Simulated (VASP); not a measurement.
# SiO2 (P4_2nm) in VASP: notebook

SiO2 is run at these levels: r2SCAN; tasks: single point.

Everything below comes from runs of VASP 6.6.1. Logs are shortened: lines on timing, memory, paths and dates and some standing lists are left out, and cuts for length are marked.

### 1 The cell of the first run

The structure is tetragonal, space group P4_2nm (No. 102). The conventional cell has a = 4.185 Å, b = 4.185 Å, c = 2.669 Å, α = 90.00°, β = 90.00°, γ = 90.00°. Si (site symmetry 2mm) has 6 O at 1.69 to 1.84 Å within 2.2 Å. O (site symmetry m) has 3 Si at 1.69 to 1.84 Å within 2.2 Å.

### 2 Single point, r2SCAN

Input file POSCAR:

```
SiO2
1.0
    4.1854060871      0.0000000000      0.0000000000
    0.0000000000      4.1854060871      0.0000000000
    0.0000000000      0.0000000000      2.6687449852
Si O
2 4
Direct
    0.5000000000      0.5000000000      0.5374707964
    0.0000000000      0.0000000000      0.0374707964
    0.6938852015      0.6938852015      0.0000000000
    0.1938852015      0.8061147985      0.5000000000
    0.3061147985      0.3061147985      0.0000000000
    0.8061147985      0.1938852015      0.5000000000
```

Input file INCAR.step1:

```
SYSTEM = SiO2
ALGO     = Normal         ! electronic algorithm
EDIFF    = 1E-4           ! SCF threshold, eV
ENCUT    = 520            ! plane-wave cutoff, eV
GGA      = PE             ! functional
ISMEAR   = 0              ! smearing method
LASPH    = .True.         ! aspherical terms in the spheres
LCHARG   = .False.        ! write CHGCAR
LREAL    = .False.        ! projectors in reciprocal space
LWAVE    = .True.         ! write WAVECAR
NBANDS   = 25             ! bands
NELM     = 60             ! most SCF steps
PREC     = Accurate       ! precision mode
SIGMA    = 0.05           ! smearing width, eV
```

Input file INCAR.step2:

```
SYSTEM = SiO2
ALGO     = Normal         ! electronic algorithm
EDIFF    = 1E-6           ! SCF threshold, eV
ENCUT    = 520            ! plane-wave cutoff, eV
ISIF     = 2              ! what is computed and relaxed
ISMEAR   = 0              ! smearing method
ISTART   = 1            
LASPH    = .True.         ! aspherical terms in the spheres
LCHARG   = .False.        ! write CHGCAR
LMIXTAU  = .True.       
LREAL    = .False.        ! projectors in reciprocal space
LWAVE    = .False.        ! write WAVECAR
METAGGA  = R2SCAN         ! meta-GGA
NBANDS   = 25             ! bands
NELM     = 60             ! most SCF steps
PREC     = Accurate       ! precision mode
SIGMA    = 0.05           ! smearing width, eV
```

Input file KPOINTS:

```
k-points
0
Gamma
  6 6 8
  0 0 0
```

Potentials or basis: VASP PAW PBE potentials, release 64 (Si, O).

Launch:

```bash
cat potpaw_PBE.64/Si/POTCAR potpaw_PBE.64/O/POTCAR > POTCAR
cp INCAR.step1 INCAR
mpirun -np 1 vasp_std > vasp.out
cp INCAR.step2 INCAR
mpirun -np 1 vasp_std > vasp.out
```

OUTCAR:

```text
SYSTEM = SiO2
   EDIFF = 1E-6
   ENCUT = 520
   ISIF = 2
   ISMEAR = 0
   ISTART = 1
   LASPH = .True.
   LREAL = .False.
   METAGGA = R2SCAN
   NELM = 60
   PREC = Accurate

 ion  position               nearest neighbor table
   1  0.500  0.500  0.537-   3 1.69   5 1.69   4 1.81   6 1.81   3 1.84   5 1.84
   2  0.000  0.000  0.037-   4 1.69   6 1.69   5 1.81   3 1.81   4 1.84   6 1.84
   3  0.694  0.694  0.000-   1 1.69   2 1.81   1 1.84
   4  0.194  0.806  0.500-   2 1.69   1 1.81   2 1.84
   5  0.306  0.306  0.000-   1 1.69   2 1.81   1 1.84
   6  0.806  0.194  0.500-   2 1.69   1 1.81   2 1.84

  LATTYP: Found a simple tetragonal cell.
 ALAT       =     4.1854060871
 C/A-ratio  =     0.6376310756

  Lattice vectors:

 A1 = (   4.1854060871,   0.0000000000,   0.0000000000)
 A2 = (   0.0000000000,   4.1854060871,   0.0000000000)
 A3 = (   0.0000000000,   0.0000000000,   2.6687449852)

Analysis of symmetry for initial positions (statically):
=====================================================================
 Subroutine PRICEL returns:
 Original cell was already a primitive cell.

 Routine SETGRP: Setting up the symmetry group for a
 simple tetragonal supercell.

 Subroutine GETGRP returns: Found  8 space group operations
 (whereof  4 operations were pure point group operations)
 out of a pool of 16 trial point group operations.

The static configuration has the point symmetry C_2v.
 The point group associated with its full space group is C_4v.

Analysis of symmetry for dynamics (positions and initial velocities):
=====================================================================
 Subroutine PRICEL returns:
 Original cell was already a primitive cell.

 Routine SETGRP: Setting up the symmetry group for a
 simple tetragonal supercell.

 Subroutine GETGRP returns: Found  8 space group operations
 (whereof  4 operations were pure point group operations)
 out of a pool of 16 trial point group operations.

The dynamic configuration has the point symmetry C_2v.
 The point group associated with its full space group is C_4v.

 Subroutine INISYM returns: Found  8 space group operations
 (whereof  4 operations are pure point group operations),
 and found     1 'primitive' translations

----------------------------------------------------------------------------------------

[... 96 lines left out ...]
   LSORBIT =      F    spin-orbit coupling
   LASPH  =      T    aspherical Exc in radial PAW
   ENCUT  =  520.0 eV  38.22 Ry    6.18 a.u.   7.78  7.78  4.96*2*pi/ulx,y,z
   NELM   =     60;   NELMIN=  2; NELMDL=  0     # of ELM steps
   EDIFF  = 0.1E-05   stopping-criterion for ELM
   LREAL  =      F    real-space projection
   EDIFFG = 0.1E-04   stopping-criterion for IOM
   NSW    =      0    number of steps for IOM
   IBRION =     -1    ionic relax: 0-MD 1-quasi-New 2-CG
   NFREE  =      0    steps in history (QN), initial steepest desc. (CG)
   ISIF   =      2    stress and relaxation
   ISYM   =      2    0-nonsym 1-usesym 2-fastsym
   POTIM  = 0.5000    time-step for ionic-motion
   TEBEG  =    0.0;   TEEND  =   0.0 temperature during run
   PSTRESS=    0.0 pullay stress
   NELECT =      32.0000    total number of electrons
   NUPDOWN=      -1.0000    fix difference up-down
   EMIN   =  10.00;   EMAX   =-10.00  energy-range for DOS
   EFERMI =   0.00;   METHOD = LEGACY
   ISMEAR =     0;   SIGMA  =   0.05  broadening in eV -4-tet -1-fermi 0-gaus
   EFERMI_NEDOS =   21; number of points for ismear=-14 and -15
   IALGO  =     38    algorithm
   IMIX   =      4    mixing-type and parameters
     AMIX     =   0.40;   BMIX     =  1.00
     AMIX_MAG =   1.60;   BMIX_MAG =  1.00
  volume/ion in A,a.u.               =       7.79        52.58
  Fermi-wavevector in a.u.,A,eV,Ry     =   1.442771  2.726442 28.321725  2.081588
  Thomas-Fermi vector in A             =   2.561254
   LORBIT       =      0    0 simple, 1 ext, 2 COOP (PROOUT), +10 PAW based schemes
   METAGGA = R2SCAN    functional components
   LHFCALC =     F    Hartree Fock is set to
   AEXX    =    0.0000 exact exchange contribution
   IVDW    =     0    specifies the selected vdW correction
   LEPSILON=     F    determine dielectric tensor
   LRPA    =     F    only Hartree local field effects (RPA)
 non-spin polarized calculation
 Gauss-broadening in eV      SIGMA  =   0.05
  energy-cutoff  :      520.00
  volume of cell :       46.75
 maximum number of plane-waves:      1282
 NGX is ok and might be reduce to    32

 number of electron      31.9999976 magnetization

 Free energy of the ion-electron system (eV)
  ---------------------------------------------------
  ext. energy  EPLUGINS =         0.00000000
  ---------------------------------------------------
  free energy    TOTEN  =       -58.54306941 eV

  energy without entropy =      -58.54306941  energy(sigma->0) =      -58.54306941

 E-fermi :   8.0930     XC(G=0): -12.8617

 val. band max:        7.7582687253   @ k =   0.0000   0.0000   0.0000
 cond. band min:      14.1902116968   @ k =   0.0000   0.0000   0.0000
 fundamental gap:      6.4319429715
 Fermi energy:         8.0929714481

 k-point     1 :       0.0000    0.0000    0.0000
  band No.  band energies     occupation
      1     -15.7661      2.00000
      2     -12.1939      2.00000
      3     -12.1939      2.00000
      4     -11.9482      2.00000
      5      -3.2350      2.00000
      6       1.2142      2.00000
[... 661 lines left out ...]
     24      21.8931      0.00000
     25      22.6389      0.00000

 [... further k-points ...]
[... 5 lines left out ...]
  --------------------------------------------------------------------------------------
  -------------------------------------------------------------------------------------
  Total        0.6912317      0.6912317      1.4494202      0.0000000      0.0000000      0.0000000
  in kB       23.6892846     23.6892846     49.6732526      0.0000000      0.0000000      0.0000000
  external PRESSURE =      32.3506073 kB  Pullay stress =       0.0000000 kB

 VOLUME and BASIS-vectors are now :
 -----------------------------------------------------------------------------
  energy-cutoff  :      520.00
  volume of cell :       46.75
      direct lattice vectors                 reciprocal lattice vectors
     4.185406087  0.000000000  0.000000000     0.238925442  0.000000000  0.000000000
     0.000000000  4.185406087  0.000000000     0.000000000  0.238925442  0.000000000
     0.000000000  0.000000000  2.668744985     0.000000000  0.000000000  0.374707964

 POSITION                                       TOTAL-FORCE (eV/Angst)
 -----------------------------------------------------------------------------------
      2.09270      2.09270      1.43437         0.000000     -0.000000     -2.438152
      0.00000      0.00000      0.10000         0.000000     -0.000000     -2.438152
      2.90419      2.90419      0.00000         0.264854      0.264854      1.219076
      0.81149      3.37392      1.33437         0.264854     -0.264854      1.219076
      1.28121      1.28121      0.00000        -0.264854     -0.264854      1.219076
      3.37392      0.81149      1.33437        -0.264854      0.264854      1.219076
 -----------------------------------------------------------------------------------
    total drift:                                0.000000     -0.000000      0.000956

  FREE ENERGIE OF THE ION-ELECTRON SYSTEM (eV)
  ---------------------------------------------------
  free  energy   TOTEN  =       -58.5430694129 eV

  energy  without entropy=      -58.5430694129  energy(sigma->0) =      -58.54306941
```

It took 94 s on 1 thread of AMD EPYC 9R45 (Zen 5), shared host; peak memory 0.15 GiB.

What came out:

```
Free energy            : -58.5431 eV
Pressure               : 3.2 GPa
Largest force          : 2.438 eV/Å
Band gap on the k mesh : 6.43 eV
```

Forces in eV/Å, atoms in the order of the input:
```
Si   0.000  0.000 -2.438
Si   0.000  0.000 -2.438
O    0.265  0.265  1.219
O    0.265 -0.265  1.219
O   -0.265 -0.265  1.219
O   -0.265  0.265  1.219
```

Caveat: the cell differs from its parent crystal (all Si atoms moved -0.100 Å, as atom 1 towards its neighbour atom 1 (Si) at 2.669 Å); the cell stands under pressure; the PAW data sets were made with another functional, which shifts forces and pressure a little. A k mesh can miss the band edges.

### 3 Single point, r2SCAN

Changes to POSCAR since step 2:

```diff
@@ -8,4 +8,4 @@
 Direct
-    0.5000000000      0.5000000000      0.5374707964
-    0.0000000000      0.0000000000      0.0374707964
+    0.5000000000      0.5000000000      0.4812646018
+    0.0000000000      0.0000000000     -0.0187353982
     0.6938852015      0.6938852015      0.0000000000
```

Input file INCAR.step1:

```
SYSTEM = SiO2
ALGO = Normal
EDIFF = 1E-4
ENCUT = 520
GGA = PE
ISMEAR = 0
LASPH = .TRUE.
LCHARG = .FALSE.
LREAL = .FALSE.
LWAVE = .TRUE.
NBANDS = 25
NELM = 80
PREC = Accurate
SIGMA = 0.05
```

Input file INCAR.step2:

```
SYSTEM = SiO2
ALGO = Normal
EDIFF = 1E-6
ENCUT = 520
ISIF = 2
ISMEAR = 0
ISTART = 1
LASPH = .TRUE.
LCHARG = .FALSE.
LMIXTAU = .TRUE.
LREAL = .FALSE.
LWAVE = .FALSE.
METAGGA = R2SCAN
NBANDS = 25
NELM = 80
PREC = Accurate
SIGMA = 0.05
```

Input file KPOINTS:

```
k-points
0
G
  6 6 8
  0 0 0
```

Potentials or basis: VASP PAW PBE potentials, release 64 (Si, O).

Launch:

```bash
cat potpaw_PBE.64/Si/POTCAR potpaw_PBE.64/O/POTCAR > POTCAR
cp INCAR.step1 INCAR
mpirun -np 1 vasp_std > vasp.out
cp INCAR.step2 INCAR
mpirun -np 1 vasp_std > vasp.out
```

Run time: 96 s. Hardware: 1 thread of AMD EPYC 9R45 (Zen 5), shared host; peak memory 0.15 GiB.

The run converged. Its results:

* Free energy: -58.7253 eV
* Pressure: 1.1 GPa
* Largest force: 1.209 eV/Å
* Band gap on the k mesh: 6.49 eV

Forces on the atoms (eV/Å):
```
Si   0.000  0.000  1.209
Si   0.000  0.000  1.209
O    0.078  0.078 -0.604
O    0.078 -0.078 -0.604
O   -0.078 -0.078 -0.604
O   -0.078  0.078 -0.604
```

Stress tensor (GPa, compression positive):
```
0.64 0.00 0.00
0.00 0.64 0.00
0.00 0.00 2.00
```

Levels at points of the mesh, in eV from the valence-band top:
```
           k point  band 14  band 15  band 16  band 17  band 18  band 19
(0.00, 0.00, 0.00)    -0.88    -0.88     0.00     6.49     7.61     9.47
(0.50, 0.00, 0.00)    -2.68    -1.08    -1.08     8.67     8.67    10.05
(0.50, 0.50, 0.00)    -2.67    -2.32    -2.32     8.35     8.35    11.05
(0.00, 0.00, 0.50)    -3.10    -2.71    -2.71    10.11    10.11    13.75
(0.50, 0.00, 0.50)    -2.31    -1.80    -1.80     9.79     9.79    10.89
(0.50, 0.50, 0.50)    -1.78    -1.64    -1.56     8.04     8.26    11.99
```

Caveat: the cell differs from its parent crystal (all Si atoms moved +0.050 Å, as atom 1 towards its neighbour atom 1 (Si) at 2.669 Å); the PAW data sets were made with another functional, which shifts forces and pressure a little. A k mesh can miss the band edges.

[end of part 1 of 3]
